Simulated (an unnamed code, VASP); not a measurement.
# One calculation of Mg5ZnO6, two programs

```
Mg Zn O
1.0
     3.31120    0.00000    0.00000
    -1.65560    2.86759    0.00000
     0.00000    0.00000   16.22152
Mg Zn O
5 1 6
Direct
  0.33333 0.66667 0.83333
  0.66667 0.33333 0.16667
  0.33333 0.66667 0.33333
  0.00000 0.00000 0.50000
  0.66667 0.33333 0.66667
  0.00000 0.00000 0.00000
  0.66667 0.33333 0.91667
  0.33333 0.66667 0.08333
  0.00000 0.00000 0.25000
  0.66667 0.33333 0.41667
  0.33333 0.66667 0.58333
  0.00000 0.00000 0.75000
```

Alike in both runs: task single point; functional PBE; k mesh 6 × 6 × 1; occupations gaussian, width 0.1 eV; no spin polarisation.

|  | VASP | unnamed code |
| --- | --- | --- |
| version | VASP 6.6.1 | unnamed code |
| potentials or method | VASP PAW PBE potentials, release 64 (Mg, Zn, O) | scalar-relativistic, plane waves, PAW |
| plane-wave cutoff (eV) | 520 | 420 |
| valence electrons in the cell | 58 | 98 |

|  | VASP | unnamed code | unnamed code less VASP |
| --- | --- | --- | --- |
| gap on the k mesh at the Fermi level (eV) | 1.56 | 1.58 | +0.021 |
| least direct gap on the mesh (eV) | 1.56 | 1.58 | +0.021 |
| pressure (GPa) | -24.1 | -23.7 | +0.40 |
| traceless stress, the component that is largest in VASP (GPa) | -0.27 | -0.27 | +0.001 |
| rms of the force components (eV/Å) | 0.082 | 0.075 | -0.0076 |

Atom by atom the forces differ by 0.009 eV/Å (rms over components). With one functional, cell and mesh, what is left measures potentials, basis and numerics. VASP's potentials hold 58 valence electrons a cell and the unnamed code's 98, so a difference there can come from the potentials and not from the codes.

Run times:

- unnamed code: 7.3 s of wall time on 1 thread of an Intel Xeon at 2.5 GHz (Skylake/Cascade Lake), started by `dft run input.yaml --threads 1 --pin off --max-ram 2560MiB --backend cpu --events-out ev --progress --plain --runs-dir out`.

Each time is that of a single run on a host shared with other jobs, which can slow it. A run may also have computed things that aren't shown. The unnamed code was a development build. These times show the scale of the cost.
